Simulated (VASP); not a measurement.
# RaC2H6 in VASP: single point with PBE

Aim: the single point of RaC2H6 with PBE.

All numbers are computed with VASP 6.6.1; they aren't measurements. Logs are shortened: lines on timing, memory, paths and dates and some standing lists are left out, and cuts for length are marked.

### 1 The cell of the first run

The cell holds a molecule in a box, 9 atoms: a = 10.810 Å, b = 11.810 Å, c = 14.950 Å, α = 90.00°, β = 90.00°, γ = 90.00°.

### 2 Single point, PBE

Input file INCAR:

```
  ALGO = Normal
  EDIFF = 1E-6
  ENCUT = 520
  GGA = PE
  GGA_COMPAT = F
  ISIF = 2
  ISMEAR = 0
  LASPH = T
  LCHARG = F
  LREAL = F
  LWAVE = F
  NBANDS = 22
  NELM = 120
  NELMDL = -8
  PREC = Accurate
  SIGMA = 0.01
```

Input file KPOINTS:

```
k-points
0
Gamma
  1 1 1
```

Input file POSCAR:

```
RaH6C2
1.0
   10.8100000000      0.0000000000      0.0000000000
    0.0000000000     11.8100000000      0.0000000000
    0.0000000000      0.0000000000     14.9500000000
Ra C H
1 2 6
Direct
    0.4686272000      0.3810330200      0.5083953200
    0.4957437600      0.5301896700      0.6484066900
    0.4952775200      0.5298704500      0.3682120400
    0.4198334900      0.5257383600      0.6989986600
    0.5834514300      0.5175910200      0.6866822700
    0.4978584600      0.6193759500      0.6239852800
    0.4162812200      0.5904623200      0.3632568600
    0.5793894500      0.5835537700      0.3770361200
    0.5038908400      0.4893691800      0.3010033400
```

Potentials or basis: VASP PAW PBE potentials, release 64 (Ra_sv, C, H).

Launch:

```sh
> cat potpaw_PBE.64/Ra_sv/POTCAR potpaw_PBE.64/C/POTCAR potpaw_PBE.64/H/POTCAR > POTCAR
> mpirun -np 1 vasp_gam > vasp.out
```

OUTCAR:

```text
EDIFF = 1E-6
   ENCUT = 520
   GGA = PE
   ISIF = 2
   ISMEAR = 0
   LASPH = T
   LREAL = F
   NELM = 120
   NELMDL = -8
   PREC = Accurate

 ion  position               nearest neighbor table
   1  0.469  0.381  0.508-   3 2.75   2 2.75
   2  0.496  0.530  0.648-   6 1.12   4 1.12   5 1.12   1 2.75
   3  0.495  0.530  0.368-   8 1.12   7 1.12   9 1.12   1 2.75
   4  0.420  0.526  0.699-   2 1.12
   5  0.583  0.518  0.687-   2 1.12
   6  0.498  0.619  0.624-   2 1.12
   7  0.416  0.590  0.363-   3 1.12
   8  0.579  0.584  0.377-   3 1.12
   9  0.504  0.489  0.301-   3 1.12

  LATTYP: Found a simple orthorhombic cell.
 ALAT       =    10.8100000000
 B/A-ratio  =     1.0925069380
 C/A-ratio  =     1.3829787234

  Lattice vectors:

 A1 = (  10.8100000000,   0.0000000000,   0.0000000000)
 A2 = (   0.0000000000,  11.8100000000,   0.0000000000)
 A3 = (   0.0000000000,   0.0000000000,  14.9500000000)

Analysis of symmetry for initial positions (statically):
=====================================================================
 Subroutine PRICEL returns:
 Original cell was already a primitive cell.

 Routine SETGRP: Setting up the symmetry group for a
 simple orthorhombic supercell.

 Subroutine GETGRP returns: Found  1 space group operations
 (whereof  1 operations were pure point group operations)
 out of a pool of  8 trial point group operations.

The static configuration has the point symmetry C_1 .

Analysis of symmetry for dynamics (positions and initial velocities):
=====================================================================
 Subroutine PRICEL returns:
 Original cell was already a primitive cell.

 Routine SETGRP: Setting up the symmetry group for a
 simple orthorhombic supercell.

 Subroutine GETGRP returns: Found  1 space group operations
 (whereof  1 operations were pure point group operations)
 out of a pool of  8 trial point group operations.

The dynamic configuration has the point symmetry C_1 .

 Subroutine INISYM returns: Found  1 space group operations
 (whereof  1 operations are pure point group operations),
 and found     1 'primitive' translations

----------------------------------------------------------------------------------------

                                     Primitive cell

  volume of cell :    1908.6082
[... 83 lines left out ...]
   IBRION =     -1    ionic relax: 0-MD 1-quasi-New 2-CG
   NFREE  =      0    steps in history (QN), initial steepest desc. (CG)
   ISIF   =      2    stress and relaxation
   ISYM   =      2    0-nonsym 1-usesym 2-fastsym
   POTIM  = 0.5000    time-step for ionic-motion
   TEBEG  =    0.0;   TEEND  =   0.0 temperature during run
   PSTRESS=    0.0 pullay stress
   NELECT =      24.0000    total number of electrons
   NUPDOWN=      -1.0000    fix difference up-down
   EMIN   =  10.00;   EMAX   =-10.00  energy-range for DOS
   EFERMI =   0.00;   METHOD = LEGACY
   ISMEAR =     0;   SIGMA  =   0.01  broadening in eV -4-tet -1-fermi 0-gaus
   EFERMI_NEDOS =   21; number of points for ismear=-14 and -15
   IALGO  =     38    algorithm
   IMIX   =      4    mixing-type and parameters
     AMIX     =   0.40;   BMIX     =  1.00
     AMIX_MAG =   1.60;   BMIX_MAG =  1.00
  volume/ion in A,a.u.               =     212.07      1431.10
  Fermi-wavevector in a.u.,A,eV,Ry     =   0.380691  0.719402  1.971836  0.144926
  Thomas-Fermi vector in A             =   1.315650
   LORBIT       =      0    0 simple, 1 ext, 2 COOP (PROOUT), +10 PAW based schemes
   GGA     = PE    functional components
   LHFCALC =     F    Hartree Fock is set to
   AEXX    =    0.0000 exact exchange contribution
   IVDW    =     0    specifies the selected vdW correction
   LEPSILON=     F    determine dielectric tensor
   LRPA    =     F    only Hartree local field effects (RPA)
 non-spin polarized calculation
 Gauss-broadening in eV      SIGMA  =   0.01
  energy-cutoff  :      520.00
  volume of cell :     1908.61
 maximum number of plane-waves:     25697
   NGX = 41   NGY = 43   NGZ = 55

 number of electron      24.0000005 magnetization

 Free energy of the ion-electron system (eV)
  ---------------------------------------------------
  ext. energy  EPLUGINS =         0.00000000
  ---------------------------------------------------
  free energy    TOTEN  =       -39.75952995 eV

  energy without entropy =      -39.75952995  energy(sigma->0) =      -39.75952995

 E-fermi :  -3.5451     XC(G=0):  -1.0530

 val. band max:       -3.6129545349   @ k =   0.0000   0.0000   0.0000
 cond. band min:      -1.7326554151   @ k =   0.0000   0.0000   0.0000
 fundamental gap:      1.8802991198
 Fermi energy:        -3.5451176459

 k-point     1 :       0.0000    0.0000    0.0000
  band No.  band energies     occupation
      1     -33.3889      2.00000
      2     -15.4184      2.00000
      3     -15.4109      2.00000
      4     -15.3968      2.00000
      5     -14.1445      2.00000
      6     -14.0171      2.00000
[... 14 lines left out ...]
     21       0.6547      0.00000
     22       0.7215      0.00000

------------------------ aborting loop because EDIFF is reached ----------------------------------------

  FORCE on cell =-STRESS in cart. coord.  units (eV):
  Direction    XX          YY          ZZ          XY          YZ          ZX
  --------------------------------------------------------------------------------------
  -------------------------------------------------------------------------------------
  Total       -0.8749729     -1.2772331     -1.3706960     -0.0274614     -0.0284842      0.0008168
  in kB       -0.7344943     -1.0721708     -1.1506280     -0.0230524     -0.0239110      0.0006857
  external PRESSURE =      -0.9857644 kB  Pullay stress =       0.0000000 kB

 VOLUME and BASIS-vectors are now :
 -----------------------------------------------------------------------------
  energy-cutoff  :      520.00
  volume of cell :     1908.61
      direct lattice vectors                 reciprocal lattice vectors
    10.810000000  0.000000000  0.000000000     0.092506938  0.000000000  0.000000000
     0.000000000 11.810000000  0.000000000     0.000000000  0.084674005  0.000000000
     0.000000000  0.000000000 14.950000000     0.000000000  0.000000000  0.066889632

 POSITION                                       TOTAL-FORCE (eV/Angst)
 -----------------------------------------------------------------------------------
      5.06586      4.50000      7.60051         0.034414      0.256345      0.005566
      5.35899      6.26154      9.69368         0.035262      0.155409      0.187350
      5.35395      6.25777      5.50477         0.034986      0.175176     -0.172488
      4.53840      6.20897     10.45003         0.213686     -0.015648     -0.231296
      6.30711      6.11275     10.26590        -0.253838      0.008227     -0.176244
      5.38185      7.31483      9.32858        -0.013397     -0.278799      0.053580
      4.50000      6.97336      5.43069         0.204997     -0.216467      0.047014
      6.26320      6.89177      5.63669        -0.226115     -0.187835     -0.008932
      5.44706      5.77945      4.50000        -0.029995      0.103592      0.295450
 -----------------------------------------------------------------------------------
    total drift:                               -0.000465      0.000261     -0.000106

  FREE ENERGIE OF THE ION-ELECTRON SYSTEM (eV)
  ---------------------------------------------------
  free  energy   TOTEN  =       -39.7595299487 eV

  energy  without entropy=      -39.7595299487  energy(sigma->0) =      -39.75952995
```

Wall time 4.9 min (1 thread of AMD EPYC 7R43 (Zen 3), shared host); peak memory 1.3 GiB.

Results:

```
Free energy                     : -39.7595 eV
Largest force                   : 0.315 eV/Å
Gap between the frontier levels : 1.88 eV
```

Forces on the atoms (eV/Å):
```
Ra   0.034  0.256  0.006
C    0.035  0.155  0.187
C    0.035  0.175 -0.172
H    0.214 -0.016 -0.231
H   -0.254  0.008 -0.176
H   -0.013 -0.279  0.054
H    0.205 -0.216  0.047
H   -0.226 -0.188 -0.009
H   -0.030  0.104  0.295
```

Levels at points of the mesh, in eV from the valence-band top:
```tsv
k point	band 9	band 10	band 11	band 12	band 13	band 14	band 15	band 16
(0.00, 0.00, 0.00)	-3.92	-3.87	-0.31	0.00	1.88	3.11	3.13	3.39
```

Caveat: spin-orbit coupling is left out, which moves the levels of the heavy elements.
